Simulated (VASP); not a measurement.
# Al (Fm-3m) in VASP: single point with PBEsol

Aim: the single point of Al with PBEsol.

All numbers are computed with VASP 6.6.1; they aren't measurements. Logs are shortened: lines on timing, memory, paths and dates and some standing lists are left out, and cuts for length are marked.

### Step 1. The cell of the first run

The structure is cubic, space group Fm-3m (No. 225). Conventional cell: a = 4.015 Å, b = 4.015 Å, c = 4.015 Å, α = 90.00°, β = 90.00°, γ = 90.00°. Within 3.7 Å of Al (site symmetry m-3m) lie 12 Al at 2.84 Å.

### Step 2. Single point, PBEsol

The input, INCAR:

```
SYSTEM = Al
PREC = Accurate
ENCUT = 500
EDIFF = 1E-6
ISMEAR = 0
SIGMA = 0.1
LREAL = .False.
LASPH = .True.
NELM = 120
ALGO = Normal
ISIF = 2
LWAVE = .False.
LCHARG = .True.
GGA = PS
LELF = .True.
LVHAR = .True.
NBANDS = 8
GGA_COMPAT = .False.
```

The input, KPOINTS:

```
Automatic mesh
0
Gamma
  18 18 18
  0 0 0
```

The input, POSCAR:

```
Al
1.0
    0.0000000000      2.0075788662      2.0075788662
    2.0075788662      0.0000000000      2.0075788662
    2.0075788662      2.0075788662      0.0000000000
Al
1
Direct
    0.0000000000      0.0000000000      0.0000000000
```

Potentials or basis: VASP PAW PBE potentials, release 64 (Al).

Run with:

```sh
> cat potpaw_PBE.64/Al/POTCAR > POTCAR
> mpirun -np 1 vasp_std > vasp.out
```

OUTCAR:

```text
SYSTEM = Al
   PREC = Accurate
   ENCUT = 500
   EDIFF = 1E-6
   ISMEAR = 0
   LREAL = .False.
   LASPH = .True.
   NELM = 120
   ISIF = 2
   GGA = PS

 ion  position               nearest neighbor table
   1  0.000  0.000  0.000-

  LATTYP: Found a face centered cubic cell.
 ALAT       =     4.0151577324

  Lattice vectors:

 A1 = (   0.0000000000,   2.0075788662,   2.0075788662)
 A2 = (   2.0075788662,   0.0000000000,   2.0075788662)
 A3 = (   2.0075788662,   2.0075788662,   0.0000000000)

Analysis of symmetry for initial positions (statically):
=====================================================================
 Subroutine PRICEL returns:
 Original cell was already a primitive cell.

 Routine SETGRP: Setting up the symmetry group for a
 face centered cubic supercell.

 Subroutine GETGRP returns: Found 48 space group operations
 (whereof 48 operations were pure point group operations)
 out of a pool of 48 trial point group operations.

The static configuration has the point symmetry O_h .

Analysis of symmetry for dynamics (positions and initial velocities):
=====================================================================
 Subroutine PRICEL returns:
 Original cell was already a primitive cell.

 Routine SETGRP: Setting up the symmetry group for a
 face centered cubic supercell.

 Subroutine GETGRP returns: Found 48 space group operations
 (whereof 48 operations were pure point group operations)
 out of a pool of 48 trial point group operations.

The dynamic configuration has the point symmetry O_h .

 Subroutine INISYM returns: Found 48 space group operations
 (whereof 48 operations are pure point group operations),
 and found     1 'primitive' translations

----------------------------------------------------------------------------------------

                                     Primitive cell

  volume of cell :      16.1826

  direct lattice vectors                    reciprocal lattice vectors
     0.000000000  2.007578866  2.007578866    -0.249056218  0.249056218  0.249056218
     2.007578866  0.000000000  2.007578866     0.249056218 -0.249056218  0.249056218
     2.007578866  2.007578866  0.000000000     0.249056218  0.249056218 -0.249056218

  length of vectors
     2.839145260  2.839145260  2.839145260     0.431378024  0.431378024  0.431378024

  position of ions in fractional coordinates (direct lattice)
     0.000000000  0.000000000  0.000000000

  ion indices of the primitive-cell ions
   primitive index   ion index
                 1           1

----------------------------------------------------------------------------------------

 KPOINTS: Automatic mesh

Automatic generation of k-mesh.
 Grid dimensions read from file:
 generate k-points for:   18   18   18

 Generating k-lattice:

  Cartesian coordinates                     Fractional coordinates (reciprocal lattice)
    -0.013836457  0.013836457  0.013836457     0.055555556  0.000000000  0.000000000
     0.013836457 -0.013836457  0.013836457     0.000000000  0.055555556  0.000000000
     0.013836457  0.013836457 -0.013836457     0.000000000  0.000000000  0.055555556

  Length of vectors
     0.023965446  0.023965446  0.023965446

  Shift w.r.t. Gamma in fractional coordinates (k-lattice)
     0.000000000  0.000000000  0.000000000

 Subroutine IBZKPT returns following result:
 ===========================================

 Found    195 irreducible k-points:

 Following reciprocal coordinates:
            Coordinates               Weight
  0.000000  0.000000  0.000000      1.000000
  0.055556  0.000000  0.000000      8.000000
  0.111111  0.000000  0.000000      8.000000
  0.166667  0.000000  0.000000      8.000000
  0.222222  0.000000  0.000000      8.000000
  0.277778  0.000000  0.000000      8.000000
[... 16 lines left out ...]
 -0.277778  0.055556  0.000000     24.000000
 -0.222222  0.055556  0.000000     24.000000
 [... further k-points ...]
   k-points           NKPTS =    195   k-points in BZ     NKDIM =    195   number of bands    NBANDS=      8
   number of dos      NEDOS =    301   number of ions     NIONS =      1
   total plane-waves  NPLWV =  13824
   dimension x,y,z NGX =    24 NGY =   24 NGZ =   24
   dimension x,y,z NGXF=    48 NGYF=   48 NGZF=   48
   ions per type =               1
   NGX,Y,Z   is equivalent  to a cutoff of  14.05, 14.05, 14.05 a.u.
   NGXF,Y,Z  is equivalent  to a cutoff of  28.11, 28.11, 28.11 a.u.
 SYSTEM =  Al
   PREC   = accura    normal or accurate (medium, high low for compatibility)
   ISTART =      0    job   : 0-new  1-cont  2-samecut
   ICHARG =      2    charge: 1-file 2-atom 10-const
   ISPIN  =      1    spin polarized calculation?
   LNONCOLLINEAR =      F non collinear calculations
   LSORBIT =      F    spin-orbit coupling
   LASPH  =      T    aspherical Exc in radial PAW
   ENCUT  =  500.0 eV  36.75 Ry    6.06 a.u.   5.18  5.18  5.18*2*pi/ulx,y,z
   NELM   =    120;   NELMIN=  2; NELMDL= -5     # of ELM steps
   EDIFF  = 0.1E-05   stopping-criterion for ELM
   LREAL  =      F    real-space projection
   EDIFFG = 0.1E-04   stopping-criterion for IOM
   NSW    =      0    number of steps for IOM
   IBRION =     -1    ionic relax: 0-MD 1-quasi-New 2-CG
   NFREE  =      0    steps in history (QN), initial steepest desc. (CG)
   ISIF   =      2    stress and relaxation
   ISYM   =      2    0-nonsym 1-usesym 2-fastsym
   POTIM  = 0.5000    time-step for ionic-motion
   TEBEG  =    0.0;   TEEND  =   0.0 temperature during run
   PSTRESS=    0.0 pullay stress
   NELECT =       3.0000    total number of electrons
   NUPDOWN=      -1.0000    fix difference up-down
   EMIN   =  10.00;   EMAX   =-10.00  energy-range for DOS
   EFERMI =   0.00;   METHOD = LEGACY
   ISMEAR =     0;   SIGMA  =   0.10  broadening in eV -4-tet -1-fermi 0-gaus
   EFERMI_NEDOS =   21; number of points for ismear=-14 and -15
   IALGO  =     38    algorithm
   IMIX   =      4    mixing-type and parameters
     AMIX     =   0.40;   BMIX     =  1.00
     AMIX_MAG =   1.60;   BMIX_MAG =  1.00
  volume/ion in A,a.u.               =      16.18       109.21
  Fermi-wavevector in a.u.,A,eV,Ry     =   0.933468  1.763998 11.855599  0.871362
  Thomas-Fermi vector in A             =   2.060172
   LORBIT       =      0    0 simple, 1 ext, 2 COOP (PROOUT), +10 PAW based schemes
   GGA     = PS    functional components
   LHFCALC =     F    Hartree Fock is set to
   AEXX    =    0.0000 exact exchange contribution
   IVDW    =     0    specifies the selected vdW correction
   LEPSILON=     F    determine dielectric tensor
   LRPA    =     F    only Hartree local field effects (RPA)
 non-spin polarized calculation
 Gauss-broadening in eV      SIGMA  =   0.10
  energy-cutoff  :      500.00
  volume of cell :       16.18
 maximum number of plane-waves:       424
 NGX is ok and might be reduce to    24

 number of electron       3.0000000 magnetization

 Free energy of the ion-electron system (eV)
  ---------------------------------------------------
  ext. energy  EPLUGINS =         0.00000000
  ---------------------------------------------------
  free energy    TOTEN  =        -4.09066954 eV

  energy without entropy =       -4.08768168  energy(sigma->0) =       -4.08917561

 E-fermi :   8.1442     XC(G=0): -10.3278

 val. band max:        8.1297458414   @ k =  -0.2778   0.2778   0.0556
 cond. band min:       8.1527283505   @ k =  -0.4444   0.3333   0.1111
 fundamental gap:      0.0229825091
 Fermi energy:         8.1441748526

 k-point     1 :       0.0000    0.0000    0.0000
  band No.  band energies     occupation
      1      -3.1110      2.00000
      2      20.8563      0.00000
      3      20.8563      0.00000
      4      20.8563      0.00000
      5      22.4957      0.00000
      6      22.4957      0.00000
      7      22.4957      0.00000
      8      24.7800      0.00000

 k-point     2 :       0.0556    0.0000    0.0000
  band No.  band energies     occupation
      1      -3.0260      2.00000
      2      19.3553      0.00000
      3      20.5629      0.00000
      4      20.5629      0.00000
      5      22.9222      0.00000
      6      22.9222      0.00000
      7      23.0432      0.00000
      8      25.6738      0.00000

 k-point     3 :       0.1111    0.0000    0.0000
  band No.  band energies     occupation
      1      -2.7714      2.00000
      2      17.1178      0.00000
      3      20.0641      0.00000
      4      20.0641      0.00000
      5      23.0945      0.00000
      6      23.7922      0.00000
      7      23.7922      0.00000
      8      26.2172      0.00000

 k-point     4 :       0.1667    0.0000    0.0000
  band No.  band energies     occupation
      1      -2.3481      2.00000
      2      14.8604      0.00000
      3      19.6229      0.00000
      4      19.6229      0.00000
      5      22.9245      0.00000
      6      24.3948      0.00000
      7      24.3948      0.00000
      8      25.5685      0.00000

 k-point     5 :       0.2222    0.0000    0.0000
  band No.  band energies     occupation
      1      -1.7577      2.00000
      2      12.6784      0.00000
      3      19.2972      0.00000
      4      19.2972      0.00000
      5      22.7479      0.00000
      6      23.5803      0.00000
      7      23.5803      0.00000
      8      26.5469      0.00000
[... 177 lines left out ...]
 k-point    22 :      -0.3333    0.0556    0.0000
  band No.  band energies     occupation
      1       0.3307      2.00000
      2       8.0992      1.47528
      3      17.3632      0.00000
      4      20.2593      0.00000
      5      20.3170      0.00000
      6      21.7664      0.00000
      7      23.3317      0.00000
      8      26.2355      0.00000

 k-point    23 :      -0.2778    0.0556    0.0000
  band No.  band energies     occupation
      1      -0.6399      2.00000
      2      10.0033      0.00000
      3      17.3812      0.00000
      4      20.2877      0.00000
      5      21.1769      0.00000
      6      22.6364      0.00000
      7      23.2863      0.00000
      8      27.0333      0.00000

 k-point    24 :      -0.2222    0.0556    0.0000
  band No.  band energies     occupation
      1      -1.4494      2.00000
      2      12.0316      0.00000
      3      17.5445      0.00000
      4      20.4233      0.00000
      5      22.1823      0.00000
      6      23.2648      0.00000
      7      23.7073      0.00000
      8      25.9183      0.00000

 [... further k-points ...]

------------------------ aborting loop because EDIFF is reached ----------------------------------------

  FORCE on cell =-STRESS in cart. coord.  units (eV):
  Direction    XX          YY          ZZ          XY          YZ          ZX
  --------------------------------------------------------------------------------------
  -------------------------------------------------------------------------------------
  Total        0.0054222      0.0054222      0.0054222     -0.0000000      0.0000000     -0.0000000
  in kB        0.5368340      0.5368340      0.5368340     -0.0000000      0.0000000     -0.0000000
  external PRESSURE =       0.5368340 kB  Pullay stress =       0.0000000 kB

 VOLUME and BASIS-vectors are now :
 -----------------------------------------------------------------------------
  energy-cutoff  :      500.00
  volume of cell :       16.18
      direct lattice vectors                 reciprocal lattice vectors
     0.000000000  2.007578866  2.007578866    -0.249056218  0.249056218  0.249056218
     2.007578866  0.000000000  2.007578866     0.249056218 -0.249056218  0.249056218
     2.007578866  2.007578866  0.000000000     0.249056218  0.249056218 -0.249056218

 POSITION                                       TOTAL-FORCE (eV/Angst)
 -----------------------------------------------------------------------------------
      0.00000      0.00000      0.00000         0.000000     -0.000000      0.000000
 -----------------------------------------------------------------------------------
    total drift:                               -0.000000     -0.000000     -0.000000

  FREE ENERGIE OF THE ION-ELECTRON SYSTEM (eV)
  ---------------------------------------------------
  free  energy   TOTEN  =        -4.0906695372 eV

  energy  without entropy=       -4.0876816795  energy(sigma->0) =       -4.08917561
```

It took 14 s on 1 thread of Intel Xeon 8481C, shared host; peak memory 0.14 GiB.

Results:

* Free energy: -4.0907 eV
* Pressure: 0.1 GPa
* Band gap on the k mesh: zero (an odd number of electrons rules out a gap without spin polarisation)

Caveat: the PAW data sets were made with another functional, which shifts forces and pressure a little.

The gap in the log of VASP goes by the Fermi energy; the results here count the filled bands.